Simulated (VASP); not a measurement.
# AlNi3 (R-3m) in VASP: further runs

Runs on AlNi3. Level: PBE. Tasks: single point.

All numbers are computed with VASP 6.6.1; they aren't measurements. Logs are shortened: lines on timing, memory, paths and dates and some standing lists are left out, and cuts for length are marked.

### 1 The cell of the first run

It takes space group R-3m (No. 166, trigonal). Conventional cell: a = 8.030 Å, b = 8.030 Å, c = 2.459 Å, α = 90.00°, β = 90.00°, γ = 120.00°. Al (site symmetry -3m) has 12 Ni at 2.46 to 2.84 Å and 2 Al at 2.46 Å within 3.2 Å. Ni (site symmetry 2/m) has 4 Al at 2.46 to 2.84 Å and 10 Ni at 2.46 to 2.84 Å within 3.2 Å.

### 2 Single point, PBE, collinear spin, ferromagnetic start

Contents of INCAR:

```
SYSTEM = AlNi3
ALGO = Normal ; EDIFF = 1E-6
ENCUT = 520 ; GGA = PE
ISIF = 2 ; ISMEAR = 0
ISPIN = 2 ; LASPH = .True.
LCHARG = .True. ; LELF = .True.
LMAXMIX = 4 ; LORBIT = 11
LREAL = .False. ; LVHAR = .True.
LWAVE = .False. ; MAGMOM = 0 2 2 2
NBANDS = 28 ; NELM = 150
PREC = Accurate ; SIGMA = 0.1
```

Contents of KPOINTS:

```
k-points
0
Gamma
  6 6 6
  0 0 0
```

Contents of POSCAR:

```
AlNi3
1.0
    4.0149491800      2.3180319900      0.8195480700
   -4.0149491800      2.3180319900      0.8195480700
    0.0000000000     -4.6360639800      0.8195480700
Al Ni
1 3
Direct
    0.5000000000      0.5000000000      0.5000000000
    0.5000000000      0.0000000000      0.0000000000
    0.0000000000      0.0000000000      0.5000000000
    0.0000000000      0.5000000000      0.0000000000
```

Potentials or basis: VASP PAW PBE potentials, release 64 (Al, Ni).

Started as:

```sh
> cat potpaw_PBE.64/Al/POTCAR potpaw_PBE.64/Ni/POTCAR > POTCAR
> mpirun -np 1 vasp_std > vasp.out
```

OUTCAR:

```text
SYSTEM = AlNi3
   EDIFF = 1E-6
   ENCUT = 520
   GGA = PE
   ISIF = 2
   ISMEAR = 0
   ISPIN = 2
   LASPH = .True.
   LORBIT = 11
   LREAL = .False.
   NELM = 150
   PREC = Accurate

 ion  position               nearest neighbor table
   1  0.500  0.500  0.500-   2 2.46   4 2.46   2 2.46   4 2.46   3 2.46   3 2.46   2 2.84   4 2.84
                             2 2.84   4 2.84   3 2.84   3 2.84
   2  0.500  0.000  0.000-   1 2.46   3 2.46   1 2.46   3 2.46   4 2.46   4 2.46   1 2.84   3 2.84
                             1 2.84   3 2.84   4 2.84   4 2.84
   3  0.000  0.000  0.500-   2 2.46   4 2.46   4 2.46   2 2.46   1 2.46   1 2.46   4 2.84   2 2.84
                             2 2.84   4 2.84   1 2.84   1 2.84
   4  0.000  0.500  0.000-   1 2.46   3 2.46   3 2.46   1 2.46   2 2.46   2 2.46   3 2.84   1 2.84
                             1 2.84   3 2.84   2 2.84   2 2.84

  LATTYP: Found a trigonal (rhomboedric) cell.
 ALAT       =     4.7079452273
 COS(alpha) =    -0.4545454544

  Lattice vectors:

 A1 = (   4.0149491800,   2.3180319900,   0.8195480700)
 A2 = (  -4.0149491800,   2.3180319900,   0.8195480700)
 A3 = (   0.0000000000,  -4.6360639800,   0.8195480700)

Analysis of symmetry for initial positions (statically):
=====================================================================
 Subroutine PRICEL returns:
 Original cell was already a primitive cell.

 Routine SETGRP: Setting up the symmetry group for a
 trigonal (rhombohedral) supercell.

 Subroutine GETGRP returns: Found 12 space group operations
 (whereof 12 operations were pure point group operations)
 out of a pool of 12 trial point group operations.

The static configuration has the point symmetry D_3d.

Analysis of symmetry for dynamics (positions and initial velocities):
=====================================================================
 Subroutine PRICEL returns:
 Original cell was already a primitive cell.

 Routine SETGRP: Setting up the symmetry group for a
 trigonal (rhombohedral) supercell.

 Subroutine GETGRP returns: Found 12 space group operations
 (whereof 12 operations were pure point group operations)
 out of a pool of 12 trial point group operations.

The dynamic configuration has the point symmetry D_3d.

Analysis of structural, dynamic, and magnetic symmetry:
=====================================================================
 Subroutine PRICEL returns:
 Original cell was already a primitive cell.

 Routine SETGRP: Setting up the symmetry group for a
 trigonal (rhombohedral) supercell.

 Subroutine GETGRP returns: Found 12 space group operations
 (whereof 12 operations were pure point group operations)
 out of a pool of 12 trial point group operations.

The overall configuration has the point symmetry D_3d.

 Subroutine INISYM returns: Found 12 space group operations
 (whereof 12 operations are pure point group operations),
 and found     1 'primitive' translations

----------------------------------------------------------------------------------------

                                     Primitive cell

  volume of cell :      45.7641

  direct lattice vectors                    reciprocal lattice vectors
     4.014949180  2.318031990  0.819548070     0.124534578  0.071900072  0.406728227
    -4.014949180  2.318031990  0.819548070    -0.124534578  0.071900072  0.406728227
     0.000000000 -4.636063980  0.819548070     0.000000000 -0.143800144  0.406728227

  length of vectors
     4.707945227  4.707945227  4.707945228     0.431400431  0.431400431  0.431400431

  position of ions in fractional coordinates (direct lattice)
     0.500000000  0.500000000  0.500000000
     0.500000000  0.000000000  0.000000000
     0.000000000  0.000000000  0.500000000
     0.000000000  0.500000000  0.000000000

  ion indices of the primitive-cell ions
   primitive index   ion index
                 1           1
                 2           2
                 3           3
                 4           4

[... 21 lines left out ...]
 Subroutine IBZKPT returns following result:
 ===========================================

 Found     32 irreducible k-points:

 Following reciprocal coordinates:
            Coordinates               Weight
  0.000000  0.000000  0.000000      1.000000
  0.166667  0.000000  0.000000      6.000000
  0.333333  0.000000  0.000000      6.000000
  0.500000  0.000000  0.000000      3.000000
  0.166667  0.166667  0.000000      6.000000
  0.333333  0.166667  0.000000     12.000000
[... 16 lines left out ...]
  0.500000  0.500000  0.166667      6.000000
 -0.333333  0.500000  0.166667     12.000000
 [... further k-points ...]
   k-points           NKPTS =     32   k-points in BZ     NKDIM =     32   number of bands    NBANDS=     28
   number of dos      NEDOS =    301   number of ions     NIONS =      4
   total plane-waves  NPLWV =  46656
   dimension x,y,z NGX =    36 NGY =   36 NGZ =   36
   dimension x,y,z NGXF=    72 NGYF=   72 NGZF=   72
   ions per type =               1   3
   NGX,Y,Z   is equivalent  to a cutoff of  12.71, 12.71, 12.71 a.u.
   NGXF,Y,Z  is equivalent  to a cutoff of  25.42, 25.42, 25.42 a.u.
 SYSTEM =  AlNi3
   PREC   = accura    normal or accurate (medium, high low for compatibility)
   ISTART =      0    job   : 0-new  1-cont  2-samecut
   ICHARG =      2    charge: 1-file 2-atom 10-const
   ISPIN  =      2    spin polarized calculation?
   LNONCOLLINEAR =      F non collinear calculations
   LSORBIT =      F    spin-orbit coupling
   LASPH  =      T    aspherical Exc in radial PAW
   ENCUT  =  520.0 eV  38.22 Ry    6.18 a.u.   8.75  8.75  8.75*2*pi/ulx,y,z
   NELM   =    150;   NELMIN=  2; NELMDL= -5     # of ELM steps
   EDIFF  = 0.1E-05   stopping-criterion for ELM
   LREAL  =      F    real-space projection
   EDIFFG = 0.1E-04   stopping-criterion for IOM
   NSW    =      0    number of steps for IOM
   IBRION =     -1    ionic relax: 0-MD 1-quasi-New 2-CG
   NFREE  =      0    steps in history (QN), initial steepest desc. (CG)
   ISIF   =      2    stress and relaxation
   ISYM   =      2    0-nonsym 1-usesym 2-fastsym
   POTIM  = 0.5000    time-step for ionic-motion
   TEBEG  =    0.0;   TEEND  =   0.0 temperature during run
   PSTRESS=    0.0 pullay stress
   NELECT =      33.0000    total number of electrons
   NUPDOWN=      -1.0000    fix difference up-down
   EMIN   =  10.00;   EMAX   =-10.00  energy-range for DOS
   EFERMI =   0.00;   METHOD = LEGACY
   ISMEAR =     0;   SIGMA  =   0.10  broadening in eV -4-tet -1-fermi 0-gaus
   EFERMI_NEDOS =   21; number of points for ismear=-14 and -15
   IALGO  =     38    algorithm
   IMIX   =      4    mixing-type and parameters
     AMIX     =   0.40;   BMIX     =  1.00
     AMIX_MAG =   1.60;   BMIX_MAG =  1.00
  volume/ion in A,a.u.               =      11.44        77.21
  Fermi-wavevector in a.u.,A,eV,Ry     =   1.468040  2.774193 29.322462  2.155140
  Thomas-Fermi vector in A             =   2.583585
   LORBIT       =     11    0 simple, 1 ext, 2 COOP (PROOUT), +10 PAW based schemes
   GGA     = PE    functional components
   LHFCALC =     F    Hartree Fock is set to
   AEXX    =    0.0000 exact exchange contribution
   IVDW    =     0    specifies the selected vdW correction
   LEPSILON=     F    determine dielectric tensor
   LRPA    =     F    only Hartree local field effects (RPA)
 spin polarized calculation
 Gauss-broadening in eV      SIGMA  =   0.10
  energy-cutoff  :      520.00
  volume of cell :       45.76
 maximum number of plane-waves:      1257
   NGX = 17   NGY = 17   NGZ = 17

 number of electron      32.9999996 magnetization      -0.0008665

 number of electron      32.9999996 magnetization       0.0005966

 Free energy of the ion-electron system (eV)
  ---------------------------------------------------
  ext. energy  EPLUGINS =         0.00000000
  ---------------------------------------------------
  free energy    TOTEN  =       -21.16727981 eV

  energy without entropy =      -21.15363879  energy(sigma->0) =      -21.16045930

 E-fermi :   9.4243     XC(G=0): -12.6120

 val. band max:        9.3908475987   @ k =   0.3333   0.1667   0.0000
 cond. band min:       9.4295909876   @ k =   0.5000   0.5000   0.3333
 fundamental gap:      0.0387433889
 Fermi energy:         9.4243106102

 spin component 1

 k-point     1 :       0.0000    0.0000    0.0000
  band No.  band energies     occupation
      1      -0.7209      1.00000
      2       4.8170      1.00000
      3       5.5845      1.00000
      4       5.5845      1.00000
      5       6.8461      1.00000
      6       6.8461      1.00000
[... 733 lines left out ...]
     27      22.5322      0.00000
     28      22.7231      0.00000

 [... further k-points ...]

 spin component 2

 k-point     1 :       0.0000    0.0000    0.0000
  band No.  band energies     occupation
      1      -0.7209      1.00000
      2       4.8171      1.00000
      3       5.5847      1.00000
      4       5.5847      1.00000
      5       6.8463      1.00000
      6       6.8463      1.00000
[... 733 lines left out ...]
     27      22.5323      0.00000
     28      22.7231      0.00000

 [... further k-points ...]

------------------------ aborting loop because EDIFF is reached ----------------------------------------

  FORCE on cell =-STRESS in cart. coord.  units (eV):
  Direction    XX          YY          ZZ          XY          YZ          ZX
  --------------------------------------------------------------------------------------
  -------------------------------------------------------------------------------------
  Total       -0.9354400     -0.9354400      2.6129613      0.0000000      0.0000000      0.0000000
  in kB      -32.7492488    -32.7492488     91.4783675      0.0000000      0.0000000      0.0000000
  external PRESSURE =       8.6599566 kB  Pullay stress =       0.0000000 kB

 VOLUME and BASIS-vectors are now :
 -----------------------------------------------------------------------------
  energy-cutoff  :      520.00
  volume of cell :       45.76
      direct lattice vectors                 reciprocal lattice vectors
     4.014949180  2.318031990  0.819548070     0.124534578  0.071900072  0.406728227
    -4.014949180  2.318031990  0.819548070    -0.124534578  0.071900072  0.406728227
     0.000000000 -4.636063980  0.819548070     0.000000000 -0.143800144  0.406728227

 POSITION                                       TOTAL-FORCE (eV/Angst)
 -----------------------------------------------------------------------------------
      0.00000      0.00000      1.22932        -0.000000      0.000000      0.000000
      2.00747      1.15902      0.40977        -0.000000      0.000000     -0.000000
      0.00000     -2.31803      0.40977         0.000000     -0.000000      0.000000
     -2.00747      1.15902      0.40977        -0.000000      0.000000      0.000000
 -----------------------------------------------------------------------------------
    total drift:                                0.000000      0.000000     -0.000000

  FREE ENERGIE OF THE ION-ELECTRON SYSTEM (eV)
  ---------------------------------------------------
  free  energy   TOTEN  =       -21.1672798120 eV

  energy  without entropy=      -21.1536387861  energy(sigma->0) =      -21.16045930

 total charge

# of ion       s       p       d       tot
------------------------------------------
    1        0.410   0.413   0.000   0.823
    2        0.475   0.491   8.378   9.344
    3        0.475   0.491   8.378   9.344
    4        0.475   0.491   8.378   9.344
--------------------------------------------------
tot          1.834   1.886  25.135  28.855

 magnetization (x)

# of ion       s       p       d       tot
------------------------------------------
    1       -0.000  -0.000   0.000  -0.000
    2        0.000  -0.000   0.000   0.000
    3        0.000  -0.000   0.000   0.000
    4        0.000  -0.000   0.000   0.000
--------------------------------------------------
tot          0.000  -0.000   0.000   0.000
```

Run time: 1.7 min. Hardware: 1 thread of Intel Xeon Platinum 8488C (Sapphire Rapids), shared host; peak memory 0.27 GiB.

Results:

- Free energy: -21.1673 eV
- Pressure: 0.9 GPa
- Net moment: 0.00 μB per cell
- Valence electrons inside the program's atomic spheres: Al 0.82; Ni 9.34

Caveat: the k points lie up to 0.45 Å⁻¹ apart; the moments typed at the start vanished in this run.

[end of part 1 of 2]
